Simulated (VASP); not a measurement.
The system is NaFeCl3.

```
Na Fe Cl
1.0
     4.75711    0.00000    0.00000
     0.00000    4.75711    0.00000
     0.00000    0.00000    4.75711
Na Fe Cl
1 1 3
Direct
  0.50000 0.50000 0.50000
  0.00000 0.00000 0.00000
  0.50000 0.00000 0.00000
  0.00000 0.50000 0.00000
  0.00000 0.00000 0.50000
```

- Program: VASP 6.6.1
- Task: relaxation of cell and atoms
- Functional: PBE
- Potentials or basis: VASP PAW PBE potentials, release 64 (Na_pv, Fe, Cl)
- Cutoff: 600 eV
- k mesh: 8 × 8 × 8
- Occupations: gaussian, width 0.1 eV
- Spin: collinear spin, ferromagnetic start
- Starting moments: [0.0, 3.57, 0.0, 0.0, 0.0] μB

At the start: pressure 3.7 GPa; volume 21.53 Å³/atom.

Question: Where does the relaxation end?

Answer: Over 3 steps the energy falls by 20.2 meV/atom and the volume is 23.38 Å³/atom (+8.6 %); space group Pm-3m (No. 221, to 0.1 Å) before and after; moment 4.00 μB per cell.

The path:
| step | energy change (eV) | largest force (eV/Å) | pressure (GPa) | volume (Å³) |
| --- | --- | --- | --- | --- |
| 1 | 0.0000 | 0.0000 | 3.69 | 107.65 |
| 2 | -0.0989 | 0.0000 | 0.45 | 115.56 |
| 3 | -0.1008 | 0.0000 | 0.00 | 116.91 |

Final structure:
```
Na Fe Cl
1.0
     4.88975    0.00000    0.00000
     0.00000    4.88975    0.00000
     0.00000    0.00000    4.88975
Na Fe Cl
1 1 3
Direct
  0.50000 0.50000 0.50000
  0.00000 0.00000 0.00000
  0.50000 0.00000 0.00000
  0.00000 0.50000 0.00000
  0.00000 0.00000 0.50000
```

Caveat: a cell with one magnetic atom can't hold antiferromagnetic order, which such compounds often take.

Time and hardware: the PBE cell relaxation behind this (5 atoms in its input) took 12 min (wall time) on one MPI rank of virtual AMD Turin. Launch command: `mpirun -np 1 vasp_std > vasp.out`. The host was shared with other jobs, which can slow a run.
